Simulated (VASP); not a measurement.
# Si3Ge5 (P1) in VASP: relaxation of volume and atoms at fixed shape with PBEsol

Aim: the relaxation of volume and atoms at fixed shape of Si3Ge5 with PBEsol.

All numbers are computed with VASP 6.6.1; they aren't measurements. Logs are shortened: lines on timing, memory, paths and dates and some standing lists are left out, and cuts for length are marked.

### 1 The cell of the first run

The typed cell holds 64 atoms: a = 11.167 Å, b = 11.167 Å, c = 11.167 Å, α = 90.00°, β = 90.00°, γ = 90.00°.

### 2 Relaxation of volume and atoms at fixed shape, PBEsol

INCAR

```
ALGO = Normal ; EDIFF = 1E-7
EDIFFG = -0.03 ; ENCUT = 550
GGA = PS ; GGA_COMPAT = F
IBRION = 2 ; ISIF = 8
ISMEAR = -1 ; ISYM = -1
KPAR = 1 ; LASPH = T
LCHARG = F ; LREAL = Auto
LWAVE = F ; NELM = 120
NELMIN = 4 ; NSW = 100
PREC = Accurate ; SIGMA = 0.05
```

KPOINTS

```
explicit points
1
Reciprocal
  0.25000000   0.25000000   0.25000000 1
```

POSCAR

```
Si3Ge5
1.0
   11.1666540000      0.0000000000      0.0000000000
    0.0000000000     11.1666540000      0.0000000000
    0.0000000000      0.0000000000     11.1666540000
Si Ge
24 40
Direct
    0.0014600000      0.9964380000      0.0002320000
    0.0009330000      0.5013850000      0.9979620000
    0.9982290000      0.5036760000      0.4982490000
    0.4993230000      0.9991630000      0.9985630000
    0.5007870000      0.5028150000      0.0012530000
    0.2471450000      0.2515430000      0.5009210000
    0.2513390000      0.7513440000      0.0012350000
    0.2469680000      0.7504860000      0.4998790000
    0.3749290000      0.3736230000      0.6242630000
    0.3751130000      0.8771060000      0.1233680000
    0.8719260000      0.8755360000      0.1254240000
    0.8758540000      0.8744320000      0.6247630000
    0.2513620000      0.5010690000      0.7510600000
    0.7488390000      0.0022940000      0.7490450000
    0.3753510000      0.6225690000      0.3767380000
    0.8756470000      0.1272570000      0.3742930000
    0.9986330000      0.2490540000      0.2502600000
    0.0031130000      0.2511360000      0.7520730000
    0.4995700000      0.2472710000      0.2510840000
    0.4997250000      0.7509170000      0.2515890000
    0.1237420000      0.3719780000      0.3761950000
    0.1209060000      0.3725850000      0.8741010000
    0.6276320000      0.8773610000      0.3743830000
    0.6257800000      0.8746430000      0.8764140000
    0.9986370000      0.0002110000      0.5021750000
    0.4987410000      0.9983090000      0.5015850000
    0.4984850000      0.5027780000      0.4964580000
    0.1226980000      0.1281910000      0.1255960000
    0.1248780000      0.1253690000      0.6229820000
    0.1273820000      0.6237590000      0.1278430000
    0.1223750000      0.6277060000      0.6284450000
    0.6284620000      0.1228270000      0.1285410000
    0.6293640000      0.1251120000      0.6208020000
    0.6258130000      0.6277300000      0.1247530000
    0.6240900000      0.6263710000      0.6232800000
    0.2490110000      0.2513620000      0.9985760000
    0.7517040000      0.2519360000      0.0024620000
    0.7498690000      0.2479270000      0.4979810000
    0.7500160000      0.7532540000      0.9980250000
    0.7509660000      0.7509630000      0.5005580000
    0.3773660000      0.3732620000      0.1275050000
    0.3732900000      0.8756880000      0.6226390000
    0.8758260000      0.3730410000      0.1274860000
    0.8763230000      0.3716900000      0.6231720000
    0.2529670000      0.9995520000      0.2504020000
    0.2534050000      0.9996320000      0.7509390000
    0.2492610000      0.5003610000      0.2495960000
    0.7484230000      0.9993010000      0.2481780000
    0.7470310000      0.4995990000      0.2509610000
    0.7478280000      0.5005340000      0.7503040000
    0.3740120000      0.1257660000      0.3745960000
    0.3762780000      0.1257820000      0.8748970000
    0.3806490000      0.6278350000      0.8737340000
    0.8757890000      0.1268750000      0.8746420000
    0.8735960000      0.6245230000      0.3745350000
    0.8789020000      0.6253840000      0.8728610000
    0.0003240000      0.7505830000      0.2504460000
    0.9987530000      0.7507850000      0.7490720000
    0.4994250000      0.2513980000      0.7487910000
    0.4995690000      0.7496630000      0.7482320000
    0.1269130000      0.8771360000      0.3763210000
    0.1255450000      0.8738990000      0.8755340000
    0.6248690000      0.3739170000      0.3757920000
    0.6237100000      0.3732000000      0.8758340000
```

Potentials or basis: VASP PAW PBE potentials, release 64 (Si, Ge_d).

On the command line:

```bash
$ cat potpaw_PBE.64/Si/POTCAR potpaw_PBE.64/Ge_d/POTCAR > POTCAR
$ mpirun -np 4 vasp_std > vasp.out
```

OUTCAR:

```text
EDIFF = 1E-7
   EDIFFG = -0.03
   ENCUT = 550
   GGA = PS
   IBRION = 2
   ISIF = 8
   ISMEAR = -1
   ISYM = -1
   LASPH = T
   LREAL = Auto
   NELM = 120
   NELMIN = 4
   NSW = 100
   PREC = Accurate

 ion  position               nearest neighbor table
   1  0.001  0.996  0.000-  62 2.39  11 2.42  28 2.44  54 2.46
   2  0.001  0.501  0.998-  56 2.39  22 2.40  30 2.44  43 2.47
   3  0.998  0.504  0.498-  55 2.38  31 2.44  44 2.44  21 2.45
   4  0.499  0.999  0.999-  10 2.39  24 2.41  52 2.41  32 2.47
   5  0.501  0.503  0.001-  53 2.40  34 2.41  64 2.44  41 2.45
   6  0.247  0.252  0.501-  21 2.38  29 2.39   9 2.41  51 2.44
[... 56 lines left out ...]
  63  0.625  0.374  0.376-  49 2.40  38 2.41  27 2.42  19 2.43
  64  0.624  0.373  0.876-  59 2.41  37 2.42  50 2.43   5 2.44

IMPORTANT INFORMATION: All symmetrisations will be switched off!
NOSYMM: (Re-)initialisation of all symmetry stuff for point group C_1.

----------------------------------------------------------------------------------------

                                     Primitive cell

  volume of cell :    1392.4166

  direct lattice vectors                    reciprocal lattice vectors
    11.166654000  0.000000000  0.000000000     0.089552340  0.000000000  0.000000000
     0.000000000 11.166654000  0.000000000     0.000000000  0.089552340  0.000000000
     0.000000000  0.000000000 11.166654000     0.000000000  0.000000000  0.089552340

  length of vectors
    11.166654000 11.166654000 11.166654000     0.089552340  0.089552340  0.089552340

  position of ions in fractional coordinates (direct lattice)
     0.001460000  0.996438000  0.000232000
     0.000933000  0.501385000  0.997962000
     0.998229000  0.503676000  0.498249000
     0.499323000  0.999163000  0.998563000
     0.500787000  0.502815000  0.001253000
     0.247145000  0.251543000  0.500921000
[... 56 lines left out ...]
     0.624869000  0.373917000  0.375792000
     0.623710000  0.373200000  0.875834000

  ion indices of the primitive-cell ions
   primitive index   ion index
                 1           1
                 2           2
                 3           3
                 4           4
                 5           5
                 6           6
[... 56 lines left out ...]
                63          63
                64          64

----------------------------------------------------------------------------------------

 KPOINTS: explicit points

Read explicit list of k-points.
[... 44 lines left out ...]
     AMIX_MAG =   1.60;   BMIX_MAG =  1.00
  volume/ion in A,a.u.               =      21.76       146.82
  Fermi-wavevector in a.u.,A,eV,Ry     =   1.273854  2.407235 22.078235  1.622704
  Thomas-Fermi vector in A             =   2.406655
   LORBIT       =      0    0 simple, 1 ext, 2 COOP (PROOUT), +10 PAW based schemes
   GGA     = PS    functional components
   LHFCALC =     F    Hartree Fock is set to
   AEXX    =    0.0000 exact exchange contribution
   IVDW    =     0    specifies the selected vdW correction
   LEPSILON=     F    determine dielectric tensor
   LRPA    =     F    only Hartree local field effects (RPA)
 conjugate gradient relaxation of ions
 non-spin polarized calculation
  energy-cutoff  :      550.00
  volume of cell :     1392.42
 maximum number of plane-waves:     40759
 NGX is ok and might be reduce to    90

--------------------------------------- Ionic step        1  -------------------------------------------

 number of electron     655.9999995 magnetization

 Free energy of the ion-electron system (eV)
  ---------------------------------------------------
  ext. energy  EPLUGINS =         0.00000000
  ---------------------------------------------------
  free energy    TOTEN  =      -333.66601181 eV

  energy without entropy =     -333.66581817  energy(sigma->0) =     -333.66591499

------------------------ aborting loop because EDIFF is reached ----------------------------------------

  FORCE on cell =-STRESS in cart. coord.  units (eV):
  Direction    XX          YY          ZZ          XY          YZ          ZX
  --------------------------------------------------------------------------------------
  -------------------------------------------------------------------------------------
  Total       -2.4168785     -2.4231411     -2.2787071     -9.1186453    -11.3792179     -7.8079402
  in kB       -2.7809694     -2.7881754     -2.6219833    -10.4923248    -13.0934416     -8.9841683
  external PRESSURE =      -2.7303760 kB  Pullay stress =       0.0000000 kB
[... 275 lines left out ...]
  FREE ENERGIE OF THE ION-ELECTRON SYSTEM (eV)
  ---------------------------------------------------
  free  energy   TOTEN  =      -334.4800556466 eV

  energy  without entropy=     -334.4798838839  energy(sigma->0) =     -334.47996977

[... ionic steps 4 to 9 ...]

--------------------------------------- Ionic step       10  -------------------------------------------

 number of electron     655.9999971 magnetization

------------------------ aborting loop because EDIFF is reached ----------------------------------------
[... 191 lines left out ...]
--------------------------------------- Ionic step       12  -------------------------------------------

 number of electron     655.9999972 magnetization

 Free energy of the ion-electron system (eV)
  ---------------------------------------------------
  ext. energy  EPLUGINS =         0.00000000
  ---------------------------------------------------
  free energy    TOTEN  =      -334.63195666 eV

  energy without entropy =     -334.63176790  energy(sigma->0) =     -334.63186228

 E-fermi :   5.3762     XC(G=0):  -9.9394

 val. band max:        4.8745171162   @ k =   0.2500   0.2500   0.2500
 cond. band min:       5.8758761403   @ k =   0.2500   0.2500   0.2500
 fundamental gap:      1.0013590241
 Fermi energy:         5.3762226936

 k-point     1 :       0.2500    0.2500    0.2500
  band No.  band energies     occupation
      1     -19.4252      2.00000
      2     -19.4187      2.00000
      3     -19.4175      2.00000
      4     -19.4157      2.00000
      5     -19.4147      2.00000
      6     -19.4141      2.00000
[... 332 lines left out ...]
    339       6.7651      0.00000
    340       6.8333      0.00000
 [bands above 340 left out]

------------------------ aborting loop because EDIFF is reached ----------------------------------------

  FORCE on cell =-STRESS in cart. coord.  units (eV):
  Direction    XX          YY          ZZ          XY          YZ          ZX
  --------------------------------------------------------------------------------------
  -------------------------------------------------------------------------------------
  Total        0.3541013      0.3804797      0.3920233     -9.3818580     -9.3699580     -9.2148886
  in kB        0.4098752      0.4404085      0.4537703    -10.8595799    -10.8458055    -10.6663114
  external PRESSURE =       0.4346847 kB  Pullay stress =       0.0000000 kB
[... 79 lines left out ...]
  FREE ENERGIE OF THE ION-ELECTRON SYSTEM (eV)
  ---------------------------------------------------
  free  energy   TOTEN  =      -334.6319566571 eV

  energy  without entropy=     -334.6317679045  energy(sigma->0) =     -334.63186228

 reached required accuracy - stopping structural energy minimisation
```

Wall time 53 min (4 MPI ranks of Intel Xeon 6975P-C (Granite Rapids), shared host); peak memory 0.63 GiB.

Results:

* Free energy: -334.6320 eV
* Relaxed volume: 21.63 Å³/atom
* Relaxed cell: a = 11.145 Å, b = 11.145 Å, c = 11.145 Å, α = 90.00°, β = 90.00°, γ = 90.00°
* Space group after relaxing (to 0.1 Å): P1 (No. 1)
* Energy gained by relaxing: 15.1 meV/atom
* Ionic steps: 12
* Pressure after relaxing: 0.0 GPa
* Largest force after relaxing: 0.029 eV/Å
* Band gap on the k mesh: 1.00 eV

Forces on the atoms (eV/Å):
```
Si  -0.003  0.010 -0.006
Si  -0.006 -0.009  0.010
Si  -0.019  0.016 -0.009
Si  -0.003 -0.001  0.003
Si   0.006 -0.001 -0.015
Si   0.015 -0.019 -0.007
Si  -0.020  0.005  0.003
Si  -0.001  0.010  0.013
Si   0.006 -0.010 -0.003
Si   0.006 -0.018 -0.008
Si  -0.006  0.008  0.000
Si  -0.004 -0.007 -0.007
Si  -0.007  0.005 -0.003
Si  -0.008  0.012  0.002
Si   0.018  0.019  0.004
Si   0.005  0.015  0.005
Si  -0.009 -0.004 -0.006
Si  -0.013 -0.006  0.000
Si   0.011 -0.010  0.004
Si   0.017 -0.013  0.002
Si   0.006 -0.021 -0.010
Si   0.004 -0.002 -0.001
Si   0.022 -0.011 -0.009
Si   0.010  0.000  0.001
Ge   0.000  0.002  0.000
Ge   0.006  0.016  0.000
Ge   0.018 -0.003 -0.005
Ge  -0.018  0.006  0.000
Ge   0.010 -0.011 -0.018
Ge  -0.012  0.008 -0.016
Ge   0.017  0.005 -0.009
Ge  -0.007  0.011  0.013
Ge   0.001 -0.008  0.005
Ge  -0.008  0.000  0.004
Ge   0.010  0.002  0.020
Ge  -0.011 -0.002  0.011
Ge  -0.012 -0.004  0.010
Ge  -0.006 -0.001  0.012
Ge   0.001 -0.001  0.012
Ge   0.009  0.001 -0.001
Ge   0.001 -0.007 -0.001
Ge  -0.005 -0.008  0.016
Ge   0.010 -0.007  0.013
Ge  -0.020  0.010  0.004
Ge  -0.001  0.005  0.008
Ge   0.002  0.007 -0.013
Ge   0.005  0.013 -0.006
Ge  -0.015  0.023  0.010
Ge   0.009 -0.002 -0.003
Ge  -0.002  0.007  0.000
Ge   0.005  0.018  0.002
Ge  -0.007 -0.012 -0.011
Ge  -0.005 -0.011 -0.008
Ge  -0.008 -0.024 -0.012
Ge  -0.004  0.009  0.005
Ge  -0.005  0.003 -0.004
Ge  -0.003 -0.010  0.017
Ge  -0.007 -0.001 -0.012
Ge   0.016 -0.012  0.005
Ge   0.000  0.000 -0.013
Ge   0.006 -0.006  0.013
Ge   0.004  0.004  0.003
Ge   0.002 -0.004  0.006
Ge  -0.003  0.015 -0.023
```

The path:
```
step  energy change (eV)  largest force (eV/Å)  pressure (GPa)  volume (Å³)
   1              0.0000                1.3117           -0.27      1392.42
   2             -0.7951                0.3867            0.01      1384.96
   3             -0.8140                0.4492            0.08      1383.60
   4             -0.9181                0.1953            0.00      1384.95
   5             -0.9362                0.2170           -0.05      1385.78
   6             -0.9545                0.0966            0.02      1384.52
   7             -0.9568                0.0751            0.06      1383.88
   8             -0.9621                0.0513           -0.03      1385.52
   9             -0.9625                0.0541           -0.07      1386.07
  10             -0.9646                0.0332            0.03      1384.26
  11             -0.9647                0.0358            0.09      1383.34
  12             -0.9659                0.0289            0.04      1384.16
```

Final structure:
```
Si Ge
1.0
    11.14454    0.00000    0.00000
     0.00000   11.14454    0.00000
     0.00000    0.00000   11.14454
Si Ge
24 40
Direct
  0.99811 0.99873 0.00132
  0.00320 0.49850 0.99740
  0.00251 0.49749 0.49846
  0.50030 0.99616 0.99965
  0.49886 0.50095 0.00105
  0.24854 0.25458 0.50027
  0.25315 0.75077 0.00254
  0.25087 0.74686 0.49786
  0.36975 0.37599 0.62509
  0.37786 0.87364 0.12371
  0.87617 0.87753 0.12408
  0.87295 0.87789 0.62733
  0.24869 0.49767 0.74986
  0.75005 0.99800 0.75108
  0.37451 0.62942 0.37440
  0.87693 0.12596 0.37272
  0.00158 0.25034 0.25395
  0.00276 0.25209 0.75250
  0.49927 0.24899 0.24852
  0.49737 0.75221 0.25110
  0.12423 0.37424 0.37697
  0.12439 0.37722 0.87280
  0.62399 0.87342 0.37187
  0.62623 0.87927 0.87572
  0.99726 0.00143 0.50085
  0.50074 0.99846 0.49677
  0.49384 0.50067 0.49938
  0.12118 0.12515 0.12516
  0.12536 0.13021 0.62569
  0.12651 0.62408 0.12166
  0.12703 0.62239 0.62241
  0.62188 0.12244 0.12510
  0.62752 0.12275 0.62578
  0.62065 0.62777 0.12504
  0.62433 0.62549 0.62426
  0.24750 0.25253 0.99867
  0.75066 0.24912 0.00068
  0.75285 0.24827 0.49775
  0.74991 0.75478 0.00066
  0.75016 0.75389 0.49997
  0.37741 0.37576 0.12633
  0.37296 0.87224 0.62236
  0.88035 0.37550 0.12588
  0.87999 0.37447 0.62517
  0.25240 0.99902 0.24760
  0.24938 0.00021 0.75007
  0.25012 0.50035 0.25430
  0.75183 0.99843 0.25094
  0.74934 0.50121 0.24946
  0.75101 0.49996 0.74964
  0.37411 0.13004 0.37535
  0.37677 0.12365 0.87718
  0.37287 0.62326 0.87660
  0.87740 0.12327 0.87309
  0.87749 0.62447 0.37672
  0.87693 0.62480 0.87702
  0.99941 0.75119 0.24626
  0.00014 0.75156 0.74809
  0.49793 0.25170 0.74749
  0.50155 0.75204 0.75346
  0.12671 0.87351 0.37643
  0.12591 0.87487 0.88013
  0.62192 0.37300 0.37322
  0.62326 0.37703 0.87703
```

Caveat: the PAW data sets were made with another functional, which shifts forces and pressure a little; a shifted mesh leaves out Γ, where band edges can lie. A k mesh can miss the band edges.
